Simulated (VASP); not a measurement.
Wanted: the native input for a VASP 6.6.1 run.

| Item | Value |
| --- | --- |
| Task | single point |
| Functional | PBEsol |
| Potentials or basis | VASP PAW PBE potentials, release 64 (N) |
| Cutoff | 520 eV |
| k mesh | 1 × 1 × 1 |
| Occupations | gaussian, width 0.005 eV |
| Spin | no spin polarisation |
| Dipole correction | no |
| Further INCAR settings | ALGO = Normal; EDIFF = 1e-06; NBANDS = 12; ISYM = 0; NELMDL = -8 |

The structure of N2 lies in POSCAR:

```
N
1.0
   15.0000000000      0.0000000000      0.0000000000
    0.0000000000     15.5000000000      0.0000000000
    0.0000000000      0.0000000000     16.0000000000
N
2
Direct
    0.5018552368      0.4990168044      0.4656845703
    0.4981447632      0.5009831956      0.5343154297
```

These files were run (other wordings do the same):

INCAR

```
PREC = Accurate
ENCUT = 520
EDIFF = 1E-6
ISMEAR = 0
SIGMA = 0.005
LREAL = F
LASPH = T
NELM = 120
ALGO = Normal
ISIF = 2
LWAVE = F
LCHARG = F
GGA = PS
NBANDS = 12
ISYM = 0
GGA_COMPAT = F
NELMDL = -8
```

KPOINTS

```
regular mesh
0
Gamma
  1 1 1
```

Potentials or basis: VASP PAW PBE potentials, release 64 (N).

Launch:

```bash
$ cat potpaw_PBE.64/N/POTCAR > POTCAR
$ mpirun -np 1 vasp_gam > vasp.out
```

It gave:

The largest force is 1.875 eV/Å and the gap between the frontier levels is 8.19 eV.

Caveat: the standard files for N, O and F lose accuracy on very short bonds; the PAW data sets were made with another functional, which shifts forces and pressure a little.

Wall time 3.8 min on 1 thread of Intel(R) Xeon(R) Platinum 8259CL CPU @ 2.50GHz (Skylake/Cascade Lake), with other jobs on the host, peak memory 2 GiB.
